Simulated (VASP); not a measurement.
# Li (R-3m) in VASP: notebook, part 2 of 2

VASP 6.6.1. Earlier steps stand in the parts before.

## (3) Single point, r2SCAN (22.67 Å³/atom)

This run uses another cell than the first one, of 22.67 Å³/atom.

File POSCAR:

```
Li
1.0
    1.5925141686      0.9194384839      7.7422511683
   -1.5925141686      0.9194384839      7.7422511683
    0.0000000000     -1.8388769678      7.7422511683
Li
3
Direct
    0.0000000000      0.0000000000      0.0000000000
    0.2222259926      0.2222259926      0.2222259926
    0.7777740074      0.7777740074      0.7777740074
```

File INCAR.step1:

```
PREC = Accurate ; ENCUT = 520
ISMEAR = -1 ; SIGMA = 0.1
LREAL = F ; LASPH = T
NELM = 80 ; NBANDS = 12
GGA = PE ; ALGO = Normal
EDIFF = 1E-4 ; LWAVE = T
LCHARG = F
```

File INCAR.step2:

```
PREC = Accurate ; ENCUT = 520
EDIFF = 1E-6 ; ISMEAR = -1
SIGMA = 0.1 ; LREAL = F
LASPH = T ; NELM = 80
ALGO = Normal ; ISIF = 2
LWAVE = F ; LCHARG = F
METAGGA = R2SCAN ; LMIXTAU = T
NBANDS = 12 ; ISTART = 1
```

File KPOINTS:

```
Automatic mesh
0
Gamma
  13 13 13
```

Potentials or basis: VASP PAW PBE potentials, release 64 (Li_sv).

On the command line:

```
> cat potpaw_PBE.64/Li_sv/POTCAR > POTCAR
> cp INCAR.step1 INCAR
> mpirun -np 1 vasp_std > vasp.out
> cp INCAR.step2 INCAR
> mpirun -np 1 vasp_std > vasp.out
```

OUTCAR:

```text
PREC = Accurate
   ENCUT = 520
   EDIFF = 1E-6
   ISMEAR = -1
   LREAL = F
   LASPH = T
   NELM = 80
   ISIF = 2
   METAGGA = R2SCAN
   ISTART = 1

 ion  position               nearest neighbor table
   1  0.000  0.000  0.000-
   2  0.222  0.222  0.222-
   3  0.778  0.778  0.778-

  LATTYP: Found a trigonal (rhomboedric) cell.
 ALAT       =     7.9576329179
 COS(alpha) =     0.9199006849

[... 547 lines left out ...]

 [... further k-points ...]

------------------------ aborting loop because EDIFF is reached ----------------------------------------

  FORCE on cell =-STRESS in cart. coord.  units (eV):
  Direction    XX          YY          ZZ          XY          YZ          ZX
  --------------------------------------------------------------------------------------
  -------------------------------------------------------------------------------------
  Total       -0.4553859     -0.4553859     -0.4087592      0.0000000      0.0000000     -0.0000000
  in kB      -10.7266888    -10.7266888     -9.6283890      0.0000000      0.0000000     -0.0000000
  external PRESSURE =     -10.3605889 kB  Pullay stress =       0.0000000 kB

 VOLUME and BASIS-vectors are now :
 -----------------------------------------------------------------------------
  energy-cutoff  :      520.00
  volume of cell :       68.02
      direct lattice vectors                 reciprocal lattice vectors
     1.592514169  0.919438484  7.742251168     0.313968949  0.181270057  0.043053800
    -1.592514169  0.919438484  7.742251168    -0.313968949  0.181270057  0.043053800
     0.000000000 -1.838876968  7.742251168     0.000000000 -0.362540115  0.043053800

 POSITION                                       TOTAL-FORCE (eV/Angst)
 -----------------------------------------------------------------------------------
      0.00000      0.00000      0.00000        -0.000000      0.000000     -0.000000
      0.00000      0.00000      5.16159         0.000000      0.000000      0.000338
      0.00000      0.00000     18.06517         0.000000      0.000000     -0.000338
 -----------------------------------------------------------------------------------
    total drift:                                0.000000     -0.000000      0.000000

  FREE ENERGIE OF THE ION-ELECTRON SYSTEM (eV)
  ---------------------------------------------------
  free  energy   TOTEN  =        -7.1582891028 eV

  energy  without entropy=       -7.1089410274  energy(sigma->0) =       -7.13361507
```

OSZICAR.step1:

```text
N       E                     dE             d eps       ncg     rms          rms(c)
DAV:   1     0.255921106347E+02    0.25592E+02   -0.35226E+03  5544   0.648E+02
DAV:   2     0.464017808785E+00   -0.25128E+02   -0.24436E+02  6580   0.148E+02
DAV:   3    -0.560944132981E+01   -0.60735E+01   -0.60240E+01 10560   0.379E+01
DAV:   4    -0.571349703551E+01   -0.10406E+00   -0.10398E+00  7340   0.835E+00
DAV:   5    -0.571592894871E+01   -0.24319E-02   -0.24317E-02  8712   0.108E+00    0.504E-01
DAV:   6    -0.571235542922E+01    0.35735E-02   -0.74350E-04  9552   0.177E-01    0.293E-01
DAV:   7    -0.571046078340E+01    0.18946E-02   -0.24818E-03 10848   0.243E-01    0.466E-02
DAV:   8    -0.571046819556E+01   -0.74122E-05   -0.12441E-04  6348   0.974E-02
   1 F= -.57104682E+01 E0= -.56842682E+01  d E =-.524001E-01
```

Run time: 40 min. Hardware: 1 thread of Intel Xeon 6975P-C (Granite Rapids), shared host; peak memory 0.55 GiB.

What came out:

- Free energy: -7.1583 eV
- Band gap on the k mesh: zero (an odd number of electrons rules out a gap without spin polarisation)

Caveat: the cutoff is under 1.25 times the usual one of these potentials, so pressure, stress and relaxed cells hold a basis-set (Pulay) error; the PAW data sets were made with another functional, which shifts forces and pressure a little.
